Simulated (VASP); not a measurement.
# HgTe (I-4m2) in VASP: elastic constants with PBEsol

Aim: the elastic constants of HgTe with PBEsol.

Everything below comes from runs of VASP 6.6.1. Logs are shortened: lines on timing, memory, paths and dates and some standing lists are left out, and cuts for length are marked.

## Step 1: The cell of the first run

It takes space group I-4m2 (No. 119, tetragonal). Conventional cell: a = 6.091 Å, b = 6.091 Å, c = 3.119 Å, α = 90.00°, β = 90.00°, γ = 90.00°. Hg (site symmetry -4m2) has 2 Hg at 3.12 Å and 8 Te at 3.14 to 3.84 Å within 4.1 Å. Te (site symmetry -4m2) has 2 Te at 3.12 Å and 8 Hg at 3.14 to 3.84 Å within 4.1 Å.

## Step 2: Elastic constants, PBEsol

Input file INCAR:

```
SYSTEM = HgTe
  ALGO = Normal
  EDIFF = 1E-8
  ENCUT = 600
  GGA = PS
  IBRION = 6
  ISIF = 3
  ISMEAR = -1
  LASPH = .True.
  LCHARG = .False.
  LREAL = .False.
  LWAVE = .False.
  NBANDS = 16
  NELM = 60
  NFREE = 2
  NSW = 1
  POTIM = 0.015
  PREC = Accurate
  SIGMA = 0.05
```

Input file KPOINTS:

```
k-points
0
Gamma
  8 8 8
  0 0 0
```

Input file POSCAR:

```
HgTe
1.0
   -3.0456030000      3.0456030000      1.5594100000
    3.0456030000     -3.0456030000      1.5594100000
    3.0456030000      3.0456030000     -1.5594100000
Hg Te
1 1
Direct
    0.7500000000      0.2500000000      0.5000000000
    0.0000000000      0.0000000000      0.0000000000
```

Potentials or basis: VASP PAW PBE potentials, release 64 (Hg, Te).

Run with:

```
> cat potpaw_PBE.64/Hg/POTCAR potpaw_PBE.64/Te/POTCAR > POTCAR
> mpirun -np 1 vasp_std > vasp.out
```

OUTCAR:

```text
SYSTEM = HgTe
   EDIFF = 1E-8
   ENCUT = 600
   GGA = PS
   IBRION = 6
   ISIF = 3
   ISMEAR = -1
   LASPH = .True.
   LREAL = .False.
   NELM = 60
   NFREE = 2
   NSW = 1
   POTIM = 0.015
   PREC = Accurate

 ion  position               nearest neighbor table
   1  0.750  0.250  0.500-   2 3.14   2 3.14   2 3.14   2 3.14
   2  0.000  0.000  0.000-   1 3.14   1 3.14   1 3.14   1 3.14

  LATTYP: Found a body centered tetragonal cell.
 ALAT       =     6.0912060000
 C/A-ratio  =     0.5120201156

  Lattice vectors:

 A1 = (  -3.0456030000,   3.0456030000,   1.5594100000)
 A2 = (   3.0456030000,  -3.0456030000,   1.5594100000)
 A3 = (   3.0456030000,   3.0456030000,  -1.5594100000)

Analysis of symmetry for initial positions (statically):
=====================================================================
 Subroutine PRICEL returns:
 Original cell was already a primitive cell.

 Routine SETGRP: Setting up the symmetry group for a
 body centered tetragonal supercell.

 Subroutine GETGRP returns: Found  8 space group operations
 (whereof  8 operations were pure point group operations)
 out of a pool of 16 trial point group operations.

The static configuration has the point symmetry D_2d.

Analysis of symmetry for dynamics (positions and initial velocities):
=====================================================================
 Subroutine PRICEL returns:
 Original cell was already a primitive cell.

 Routine SETGRP: Setting up the symmetry group for a
 body centered tetragonal supercell.

 Subroutine GETGRP returns: Found  8 space group operations
 (whereof  8 operations were pure point group operations)
 out of a pool of 16 trial point group operations.

The dynamic configuration has the point symmetry D_2d.

 Subroutine INISYM returns: Found  8 space group operations
 (whereof  8 operations are pure point group operations),
 and found     1 'primitive' translations

[... 789 lines left out ...]

 number of electron      17.9999999 magnetization

 Free energy of the ion-electron system (eV)
  ---------------------------------------------------
  ext. energy  EPLUGINS =         0.00000000
  ---------------------------------------------------
  free energy    TOTEN  =        -4.12806707 eV

  energy without entropy =       -4.12316151  energy(sigma->0) =       -4.12561429

 E-fermi :   4.2971     XC(G=0):  -9.9932

 val. band max:        4.2929484669   @ k =   0.3750  -0.1250   0.2500
 cond. band min:       4.3002930738   @ k =  -0.2500   0.5000   0.1250
 fundamental gap:      0.0073446069
 Fermi energy:         4.2970559310

 k-point     1 :       0.0000    0.0000    0.0000
  band No.  band energies     occupation
      1      -8.2208      2.00000
      2      -3.0969      2.00000
      3      -2.3964      2.00000
      4      -2.3175      2.00000
      5      -1.8803      2.00000
      6      -1.8785      2.00000
[... 476 lines left out ...]
  FREE ENERGIE OF THE ION-ELECTRON SYSTEM (eV)
  ---------------------------------------------------
  free  energy   TOTEN  =        -4.1280670732 eV

  energy  without entropy=       -4.1231615107  energy(sigma->0) =       -4.12561429

 INTERNAL STRAIN TENSORS FROM STRAINED CELLS
 ============================================

 INTERNAL STRAIN TENSOR FOR ION    1 for displacements in x,y,z  (eV/Angst):
          X           Y           Z          XY          YZ          ZX
  --------------------------------------------------------------------------------
  x     0.00000     0.00000    -0.00000     0.00000    -0.00000    -0.03712
  y     0.00000    -0.00000    -0.00000     0.00000     0.03914    -0.00000
  z    -0.86436     0.86435     0.00000    -0.00000     0.00004    -0.00002

 INTERNAL STRAIN TENSORS FROM DISPLACED ATOMS
 ============================================

 INTERNAL STRAIN TENSOR FOR ION    1 for displacements in x,y,z  (eV/Angst):
          X           Y           Z          XY          YZ          ZX
  --------------------------------------------------------------------------------
  x     0.00000     0.00000     0.00000     0.00000     0.00000    -0.04237
  y     0.00000     0.00000     0.00000     0.00000     0.04237     0.00000
  z    -0.91330     0.91330     0.00000     0.00000     0.00000     0.00000

 INTERNAL STRAIN TENSOR FOR ION    2 for displacements in x,y,z  (eV/Angst):
          X           Y           Z          XY          YZ          ZX
  --------------------------------------------------------------------------------
  x     0.00000     0.00000     0.00000     0.00000     0.00000     0.04438
  y     0.00000     0.00000     0.00000     0.00000    -0.04438     0.00000
  z     0.90890    -0.90890     0.00000     0.00000     0.00000     0.00000

 Eigenvectors and eigenvalues of the dynamical matrix
 ----------------------------------------------------

   1 f  =    2.056342 THz    12.920376 2PiTHz   68.592177 cm-1     8.504342 meV
             X         Y         Z           dx          dy          dz
      0.000000  3.045603  0.779705    -0.623807    0.000000    0.000000
      0.000000  0.000000  0.000000     0.781578    0.000000    0.000000
[... 21 lines left out ...]
   6 f/i=    0.002058 THz     0.012928 2PiTHz    0.068633 cm-1     0.008509 meV
             X         Y         Z           dx          dy          dz
      0.000000  3.045603  0.779705     0.000000   -0.000000   -0.779990
      0.000000  0.000000  0.000000     0.000000   -0.000000   -0.625792

--------------------------------------------------------------------------------------------------------

 ELASTIC MODULI CONTR FROM IONIC RELAXATION (kBar)
 Direction    XX          YY          ZZ          XY          YZ          ZX
 --------------------------------------------------------------------------------
 XX        -141.6829    141.6829      0.0000      0.0000      0.0000      0.0000
 YY         141.6829   -141.6829      0.0000      0.0000      0.0000      0.0000
 ZZ           0.0000      0.0000      0.0000      0.0000      0.0000      0.0000
 XY           0.0000      0.0000      0.0000      0.0000      0.0000      0.0000
 YZ           0.0000      0.0000      0.0000      0.0000     -0.0386      0.0000
 ZX           0.0000      0.0000      0.0000      0.0000      0.0000     -0.0386
 --------------------------------------------------------------------------------

 TOTAL ELASTIC MODULI (kBar)
 Direction    XX          YY          ZZ          XY          YZ          ZX
 --------------------------------------------------------------------------------
 XX         378.0969    572.4551    113.0870      0.0000      0.0000      0.0000
 YY         572.4551    378.0969    113.0870      0.0000     -0.0000      0.0000
 ZZ         113.0870    113.0870   1211.9893      0.0000      0.0000      0.0000
 XY           0.0000      0.0000      0.0000    178.1572      0.0000      0.0000
 YZ           0.0000     -0.0000      0.0000      0.0000     58.1063      0.0000
 ZX           0.0000      0.0000      0.0000      0.0000      0.0000     58.1062
 --------------------------------------------------------------------------------
```

stdout:

```text
POSCAR found type information on POSCAR HgTe
 POSCAR found :  2 types and       2 ions
 scaLAPACK will be used
 -----------------------------------------------------------------------------
|                                                                             |
|                                                                             |
|     You enforced a specific xc type in the INCAR file but a different       |
|     I HOPE YOU KNOW WHAT YOU ARE DOING!                                     |
|                                                                             |
[... 41 lines left out ...]
 Finite differences progress:
 bond charge predicted
 Finite differences progress:
 bond charge predicted
 Finite differences progress:
 bond charge predicted
 Finite differences progress:
 bond charge predicted
 Finite differences progress:
 bond charge predicted
 Finite differences progress:
```

It took 19 min on 1 thread of Intel Xeon 6975P-C (Granite Rapids), shared host; peak memory 0.46 GiB.

Results:

```yaml
Voigt_bulk_modulus: 36 GPa
Highest_phonon_frequency_at_Γ_LO-TO_splitting_left_out: 69 cm⁻¹
```

Phonon frequencies in cm⁻¹ (negative: imaginary):
| q point | frequencies |
| --- | --- |
| (0.000, 0.000, 0.000) | 0 0 0 24 69 69 |

Elastic tensor in Voigt notation (GPa, in the Cartesian axes of the cell as first typed):
```
 34  53   8   0   0   0
 53  34   8   0   0   0
  8   8 118   0   0   0
  0   0   0   6   0   0
  0   0   0   0   6   0
  0   0   0   0   0  18
```

Clamped-ion elastic tensor (GPa):
```
 48  39   8   0   0   0
 39  48   8   0   0   0
  8   8 118   0   0   0
  0   0   0   6   0   0
  0   0   0   0   6   0
  0   0   0   0   0  18
```

Pressure term: the pressures along x, y and z are −3.9, −3.9 and −2.9 GPa, from OUTCAR's first "in kB" line. With IBRION = 6, VASP's tables follow a convention in which the nine constants of the upper-left block (C11, C12, …, C33) lack the cell's pressure, while stability, moduli and sound speeds follow from the slopes of stress against strain, which include it. So each of those nine had the mean of the pressures along its two axes added, and the others, such as C44, are unchanged. For a stress that isn't hydrostatic this is approximate, and the constants may still be off by about 0.99 GPa. That makes C11 34 GPa in place of 38, and the Voigt bulk modulus 36 GPa in place of 40. The table in the OUTCAR excerpt is as VASP printed it.

Caveat: the cell is under stress, which shifts elastic constants; the elastic tensor has a negative eigenvalue, so either the cell is unstable as it stands or the mesh is too thin; the PAW data sets were made with another functional, which shifts forces and pressure a little; spin-orbit coupling is left out, which moves the levels of the heavy elements.
